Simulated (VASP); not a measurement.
# Li (P6_3/mmc) in VASP: single point with LDA

Aim: the single point of Li with LDA.

Everything below comes from runs of VASP 6.6.1. Logs are shortened: lines on timing, memory, paths and dates and some standing lists are left out, and cuts for length are marked.

### 1 The cell of the first run

Symmetry: P6_3/mmc, No. 194, hexagonal system. Conventional cell: a = 3.024 Å, b = 3.024 Å, c = 4.801 Å, α = 90.00°, β = 90.00°, γ = 120.00°. Li (site symmetry -6m2) has 12 Li at 2.97 to 3.02 Å within 3.9 Å.

This isn't the form of Li at room conditions, which is bcc.

### 2 Single point, LDA

The input, INCAR:

```
SYSTEM = Li
PREC     = Accurate       ! precision mode
ENCUT    = 750            ! plane-wave cutoff, eV
EDIFF    = 1E-6           ! SCF threshold, eV
ISMEAR   = -1             ! smearing method
SIGMA    = 0.05           ! smearing width, eV
LREAL    = .FALSE.        ! projectors in reciprocal space
LASPH    = .TRUE.         ! aspherical terms in the spheres
NELM     = 120            ! most SCF steps
ALGO     = Normal         ! electronic algorithm
ISIF     = 2              ! what is computed and relaxed
LWAVE    = .FALSE.        ! write WAVECAR
LCHARG   = .TRUE.         ! write CHGCAR
GGA      = CA             ! functional
LELF     = .TRUE.         ! ELF
LVHAR    = .TRUE.       
NBANDS   = 10             ! bands
GGA_COMPAT= .FALSE.
```

The input, KPOINTS:

```
Automatic mesh
0
G
  8 8 4
  0 0 0
```

The input, POSCAR:

```
Li
1.0
    3.0244934661      0.0000000000      0.0000000000
   -1.5122467331      2.6192881752      0.0000000000
    0.0000000000      0.0000000000      4.8007070138
Li
2
Direct
    0.3333333333      0.6666666667      0.2500000000
    0.6666666667      0.3333333333      0.7500000000
```

Potentials or basis: VASP PAW LDA potentials, release 64 (Li_sv).

Run with:

```bash
> cat potpaw_LDA.64/Li_sv/POTCAR > POTCAR
> mpirun -np 1 vasp_std > vasp.out
```

OUTCAR:

```text
SYSTEM = Li
   PREC = Accurate
   ENCUT = 750
   EDIFF = 1E-6
   ISMEAR = -1
   LREAL = .FALSE.
   LASPH = .TRUE.
   NELM = 120
   ISIF = 2
   GGA = CA

 ion  position               nearest neighbor table
   1  0.333  0.667  0.250-
   2  0.667  0.333  0.750-

  LATTYP: Found a hexagonal cell.
 ALAT       =     3.0244934661
 C/A-ratio  =     1.5872763713

  Lattice vectors:

 A1 = (   3.0244934661,   0.0000000000,   0.0000000000)
 A2 = (  -1.5122467331,   2.6192881752,   0.0000000000)
 A3 = (   0.0000000000,   0.0000000000,   4.8007070138)

Analysis of symmetry for initial positions (statically):
=====================================================================
 Subroutine PRICEL returns:
 Original cell was already a primitive cell.

 Routine SETGRP: Setting up the symmetry group for a
 hexagonal supercell.

 Subroutine GETGRP returns: Found 24 space group operations
 (whereof 12 operations were pure point group operations)
 out of a pool of 24 trial point group operations.

The static configuration has the point symmetry D_3d.
 The point group associated with its full space group is D_6h.

Analysis of symmetry for dynamics (positions and initial velocities):
=====================================================================
 Subroutine PRICEL returns:
 Original cell was already a primitive cell.

 Routine SETGRP: Setting up the symmetry group for a
 hexagonal supercell.

 Subroutine GETGRP returns: Found 24 space group operations
 (whereof 12 operations were pure point group operations)
 out of a pool of 24 trial point group operations.

The dynamic configuration has the point symmetry D_3d.
 The point group associated with its full space group is D_6h.

 Subroutine INISYM returns: Found 24 space group operations
 (whereof 12 operations are pure point group operations),
 and found     1 'primitive' translations

----------------------------------------------------------------------------------------

                                     Primitive cell

  volume of cell :      38.0313

  direct lattice vectors                    reciprocal lattice vectors
     3.024493466  0.000000000  0.000000000     0.330633877  0.190891558  0.000000000
    -1.512246733  2.619288175  0.000000000     0.000000000  0.381783116  0.000000000
     0.000000000  0.000000000  4.800707014     0.000000000  0.000000000  0.208302651

  length of vectors
     3.024493466  3.024493466  4.800707014     0.381783116  0.381783116  0.208302651

  position of ions in fractional coordinates (direct lattice)
     0.333333333  0.666666667  0.250000000
     0.666666667  0.333333333  0.750000000

  ion indices of the primitive-cell ions
   primitive index   ion index
                 1           1
                 2           2

----------------------------------------------------------------------------------------

 KPOINTS: Automatic mesh

Automatic generation of k-mesh.
 Grid dimensions read from file:
 generate k-points for:    8    8    4

 Generating k-lattice:

  Cartesian coordinates                     Fractional coordinates (reciprocal lattice)
     0.041329235  0.023861445  0.000000000     0.125000000  0.000000000  0.000000000
     0.000000000  0.047722889  0.000000000     0.000000000  0.125000000  0.000000000
     0.000000000  0.000000000  0.052075663     0.000000000  0.000000000  0.250000000

  Length of vectors
     0.047722889  0.047722889  0.052075663

  Shift w.r.t. Gamma in fractional coordinates (k-lattice)
     0.000000000  0.000000000  0.000000000

 Subroutine IBZKPT returns following result:
 ===========================================

 Found     30 irreducible k-points:

 Following reciprocal coordinates:
            Coordinates               Weight
  0.000000  0.000000  0.000000      1.000000
  0.125000 -0.000000  0.000000      6.000000
  0.250000 -0.000000  0.000000      6.000000
  0.375000  0.000000  0.000000      6.000000
  0.500000 -0.000000  0.000000      3.000000
  0.125000  0.125000  0.000000      6.000000
[... 16 lines left out ...]
  0.250000 -0.000000  0.500000      6.000000
  0.375000  0.000000  0.500000      6.000000
 [... further k-points ...]
   k-points           NKPTS =     30   k-points in BZ     NKDIM =     30   number of bands    NBANDS=     10
   number of dos      NEDOS =    301   number of ions     NIONS =      2
   total plane-waves  NPLWV =  37632
   dimension x,y,z NGX =    28 NGY =   28 NGZ =   48
   dimension x,y,z NGXF=    56 NGYF=   56 NGZF=   96
   ions per type =               2
   NGX,Y,Z   is equivalent  to a cutoff of  15.39, 15.39, 16.62 a.u.
   NGXF,Y,Z  is equivalent  to a cutoff of  30.78, 30.78, 33.24 a.u.
 SYSTEM =  Li
   PREC   = accura    normal or accurate (medium, high low for compatibility)
   ISTART =      0    job   : 0-new  1-cont  2-samecut
   ICHARG =      2    charge: 1-file 2-atom 10-const
   ISPIN  =      1    spin polarized calculation?
   LNONCOLLINEAR =      F non collinear calculations
   LSORBIT =      F    spin-orbit coupling
   LASPH  =      T    aspherical Exc in radial PAW
   ENCUT  =  750.0 eV  55.12 Ry    7.42 a.u.   6.75  6.75 10.72*2*pi/ulx,y,z
   NELM   =    120;   NELMIN=  2; NELMDL= -5     # of ELM steps
   EDIFF  = 0.1E-05   stopping-criterion for ELM
   LREAL  =      F    real-space projection
   EDIFFG = 0.1E-04   stopping-criterion for IOM
   NSW    =      0    number of steps for IOM
   IBRION =     -1    ionic relax: 0-MD 1-quasi-New 2-CG
   NFREE  =      0    steps in history (QN), initial steepest desc. (CG)
   ISIF   =      2    stress and relaxation
   ISYM   =      2    0-nonsym 1-usesym 2-fastsym
   POTIM  = 0.5000    time-step for ionic-motion
   TEBEG  =    0.0;   TEEND  =   0.0 temperature during run
   PSTRESS=    0.0 pullay stress
   NELECT =       6.0000    total number of electrons
   NUPDOWN=      -1.0000    fix difference up-down
   EMIN   =  10.00;   EMAX   =-10.00  energy-range for DOS
   EFERMI =   0.00;   METHOD = LEGACY
   ISMEAR =    -1;   SIGMA  =   0.05  broadening in eV -4-tet -1-fermi 0-gaus
   EFERMI_NEDOS =   21; number of points for ismear=-14 and -15
   IALGO  =     38    algorithm
   IMIX   =      4    mixing-type and parameters
     AMIX     =   0.40;   BMIX     =  1.00
     AMIX_MAG =   1.60;   BMIX_MAG =  1.00
  volume/ion in A,a.u.               =      19.02       128.32
  Fermi-wavevector in a.u.,A,eV,Ry     =   0.884596  1.671644 10.646691  0.782510
  Thomas-Fermi vector in A             =   2.005517
   LORBIT       =      0    0 simple, 1 ext, 2 COOP (PROOUT), +10 PAW based schemes
   GGA     = CA    functional components
   LHFCALC =     F    Hartree Fock is set to
   AEXX    =    0.0000 exact exchange contribution
   IVDW    =     0    specifies the selected vdW correction
   LEPSILON=     F    determine dielectric tensor
   LRPA    =     F    only Hartree local field effects (RPA)
 non-spin polarized calculation
  energy-cutoff  :      750.00
  volume of cell :       38.03
 maximum number of plane-waves:      1798
 NGX is ok and might be reduce to    28

 number of electron       6.0000001 magnetization

 Free energy of the ion-electron system (eV)
  ---------------------------------------------------
  ext. energy  EPLUGINS =         0.00000000
  ---------------------------------------------------
  free energy    TOTEN  =        -4.09244014 eV

  energy without entropy =       -4.08083950  energy(sigma->0) =       -4.08663982

 E-fermi :   0.6490     XC(G=0):  -7.3066

 val. band max:        0.6178680782   @ k =   0.5000  -0.0000   0.0000
 cond. band min:       0.8346046339   @ k =   0.2500  -0.0000   0.2500
 fundamental gap:      0.2167365557
 Fermi energy:         0.6490479154

 k-point     1 :       0.0000    0.0000    0.0000
  band No.  band energies     occupation
      1     -44.7331      2.00000
      2     -44.7044      2.00000
      3      -2.7993      2.00000
      4       0.8941      0.01478
      5       4.1841      0.00000
      6      13.2523      0.00000
      7      13.2523      0.00000
      8      14.7876      0.00000
      9      14.7876      0.00000
     10      16.1322      0.00000

 k-point     2 :       0.1250   -0.0000    0.0000
  band No.  band energies     occupation
      1     -44.7298      2.00000
      2     -44.7031      2.00000
      3      -2.5539      2.00000
      4       1.2287      0.00002
      5       4.2401      0.00000
      6      11.1730      0.00000
      7      11.9373      0.00000
      8      14.8190      0.00000
      9      15.3682      0.00000
     10      15.4947      0.00000

 k-point     3 :       0.2500   -0.0000    0.0000
  band No.  band energies     occupation
      1     -44.7216      2.00000
      2     -44.7004      2.00000
      3      -1.8167      2.00000
      4       2.2290      0.00000
      5       4.2466      0.00000
      6       8.2830      0.00000
      7      10.4525      0.00000
      8      12.6978      0.00000
      9      13.0079      0.00000
     10      14.7665      0.00000

 k-point     4 :       0.3750    0.0000    0.0000
  band No.  band energies     occupation
      1     -44.7125      2.00000
      2     -44.6987      2.00000
      3      -0.6027      2.00000
      4       3.2728      0.00000
      5       3.8719      0.00000
      6       7.1262      0.00000
      7       9.3204      0.00000
      8       9.5103      0.00000
      9      10.4451      0.00000
     10      14.0400      0.00000

 k-point     5 :       0.5000   -0.0000    0.0000
  band No.  band energies     occupation
      1     -44.7079      2.00000
      2     -44.6988      2.00000
      3       0.6179      1.30207
      4       1.8394      0.00000
      5       5.6412      0.00000
      6       6.9315      0.00000
      7       7.4873      0.00000
      8       9.1008      0.00000
      9       9.1913      0.00000
     10      13.7690      0.00000

 k-point     6 :       0.1250    0.1250    0.0000
  band No.  band energies     occupation
      1     -44.7241      2.00000
      2     -44.7012      2.00000
      3      -2.0617      2.00000
      4       1.8964      0.00000
      5       4.3190      0.00000
      6       9.1598      0.00000
      7      10.1058      0.00000
      8      13.9831      0.00000
      9      14.4097      0.00000
     10      14.5091      0.00000
[... 183 lines left out ...]
 k-point    21 :       0.0000    0.0000    0.5000
  band No.  band energies     occupation
      1     -44.7187      2.00000
      2     -44.7187      2.00000
      3      -1.6334      2.00000
      4      -1.6334      2.00000
      5       9.5433      0.00000
      6       9.5433      0.00000
      7      14.2565      0.00000
      8      14.2565      0.00000
      9      14.2565      0.00000
     10      14.2565      0.00000

 k-point    22 :       0.1250   -0.0000    0.5000
  band No.  band energies     occupation
      1     -44.7165      2.00000
      2     -44.7165      2.00000
      3      -1.3800      2.00000
      4      -1.3800      2.00000
      5       9.5909      0.00000
      6       9.5909      0.00000
      7      12.6377      0.00000
      8      12.6377      0.00000
      9      13.2841      0.00000
     10      13.2841      0.00000

 k-point    23 :       0.2500   -0.0000    0.5000
  band No.  band energies     occupation
      1     -44.7110      2.00000
      2     -44.7110      2.00000
      3      -0.6310      2.00000
      4      -0.6310      2.00000
      5       8.5159      0.00000
      6       8.5159      0.00000
      7      10.9949      0.00000
      8      10.9949      0.00000
      9      11.9153      0.00000
     10      11.9153      0.00000

 k-point    24 :       0.3750    0.0000    0.5000
  band No.  band energies     occupation
      1     -44.7056      2.00000
      2     -44.7056      2.00000
      3       0.5320      1.82456
      4       0.5320      1.82456
      5       5.9155      0.00000
      6       5.9155      0.00000
      7      11.0044      0.00000
      8      11.0044      0.00000
      9      11.7196      0.00000
     10      11.7196      0.00000

 [... further k-points ...]
[... 5 lines left out ...]
  --------------------------------------------------------------------------------------
  -------------------------------------------------------------------------------------
  Total       -0.0319498     -0.0319498     -0.0416966      0.0000000     -0.0000000      0.0000000
  in kB       -1.3459765     -1.3459765     -1.7565895      0.0000000     -0.0000000      0.0000000
  external PRESSURE =      -1.4828475 kB  Pullay stress =       0.0000000 kB

 VOLUME and BASIS-vectors are now :
 -----------------------------------------------------------------------------
  energy-cutoff  :      750.00
  volume of cell :       38.03
      direct lattice vectors                 reciprocal lattice vectors
     3.024493466  0.000000000  0.000000000     0.330633877  0.190891558  0.000000000
    -1.512246733  2.619288175  0.000000000     0.000000000  0.381783116  0.000000000
     0.000000000  0.000000000  4.800707014     0.000000000  0.000000000  0.208302651

 POSITION                                       TOTAL-FORCE (eV/Angst)
 -----------------------------------------------------------------------------------
     -0.00000      1.74619      1.20018         0.000000     -0.000000      0.000000
      1.51225      0.87310      3.60053        -0.000000      0.000000      0.000000
 -----------------------------------------------------------------------------------
    total drift:                               -0.000000      0.000000     -0.000000

  FREE ENERGIE OF THE ION-ELECTRON SYSTEM (eV)
  ---------------------------------------------------
  free  energy   TOTEN  =        -4.0924401364 eV

  energy  without entropy=       -4.0808395006  energy(sigma->0) =       -4.08663982
```

Wall time 25 s (1 thread of Intel Xeon (Emerald Rapids), shared host); peak memory 0.15 GiB.

Results:

```
Free energy            : -4.0924 eV
Pressure               : -0.1 GPa
Band gap on the k mesh : zero (bands 3 and 4 overlap by 4.03 eV)
```

Levels at points of the mesh, in eV from the Fermi level:
| k point | band 1 | band 2 | band 3 | band 4 | band 5 | band 6 | band 7 |
| --- | --- | --- | --- | --- | --- | --- | --- |
| (0.00, 0.00, 0.00) | -45.38 | -45.35 | -3.45 | 0.25 | 3.54 | 12.60 | 12.60 |
| (0.50, 0.00, 0.00) | -45.36 | -45.35 | -0.03 | 1.19 | 4.99 | 6.28 | 6.84 |
| (0.00, 0.00, 0.50) | -45.37 | -45.37 | -2.28 | -2.28 | 8.89 | 8.89 | 13.61 |
| (0.50, 0.00, 0.50) | -45.35 | -45.35 | 0.77 | 0.77 | 3.82 | 3.82 | 10.04 |

The gap in the log of VASP goes by the Fermi energy; the results here count the filled bands.